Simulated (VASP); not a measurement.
Set up this calculation in VASP 6.6.1, as the native input.

| Property | Result |
| --- | --- |
| Task | single point |
| Functional | RPBE |
| Potentials or basis | VASP PAW PBE potentials, release 64 (Ca_sv, N, P) |
| Cutoff | 520 eV |
| k mesh | 3 × 3 × 3 |
| Occupations | fermi-dirac, width 0.1 eV |
| Spin | no spin polarisation |
| Dipole correction | no |
| Further INCAR settings | ALGO = Normal; EDIFF = 1e-06; NBANDS = 28 |

The structure of Ca3PN lies in POSCAR:

```
Ca3PN
1.0
    4.9056290000     -0.0414270000      0.5302840000
   -0.6448760000      5.0179700000      0.3088830000
    0.5944110000     -0.0065120000      4.8477950000
Ca N P
3 1 1
Direct
    0.1642432280      0.1104857713      0.3401691424
    0.7143022762      0.8141885975      0.0495326051
    0.6124290704      0.4090991404      0.6228676941
    0.1430685415      0.5893679571      0.3616135375
    0.0489854702      0.4101468010      0.8968092534
```

The input as run:

INCAR

```
SYSTEM = Ca3PN
  ALGO = Normal
  EDIFF = 1E-6
  ENCUT = 520
  GGA = RP
  GGA_COMPAT = .FALSE.
  ISIF = 2
  ISMEAR = -1
  LASPH = .TRUE.
  LCHARG = .TRUE.
  LELF = .TRUE.
  LREAL = .FALSE.
  LVHAR = .TRUE.
  LWAVE = .FALSE.
  NBANDS = 28
  NELM = 120
  PREC = Accurate
  SIGMA = 0.1
```

KPOINTS

```
k-points
0
G
  3 3 3
  0 0 0
```

Potentials or basis: VASP PAW PBE potentials, release 64 (Ca_sv, N, P).

Command:

```sh
$ cat potpaw_PBE.64/Ca_sv/POTCAR potpaw_PBE.64/N/POTCAR potpaw_PBE.64/P/POTCAR > POTCAR
$ mpirun -np 1 vasp_std > vasp.out
```

It gave:

The pressure is 1.2 GPa. The largest force is 1.075 eV/Å and the band gap on the k mesh is 0.35 eV (least direct gap 0.52 eV).

Caveat: the k points lie up to 0.44 Å⁻¹ apart; semilocal functionals underestimate gaps, and a narrow one can read as zero; the PAW data sets were made with another functional, which shifts forces and pressure a little.

Wall time 52 s on 1 thread of Intel(R) Xeon(R) Processor (Emerald Rapids), with other jobs on the host, peak memory 0.24 GiB.
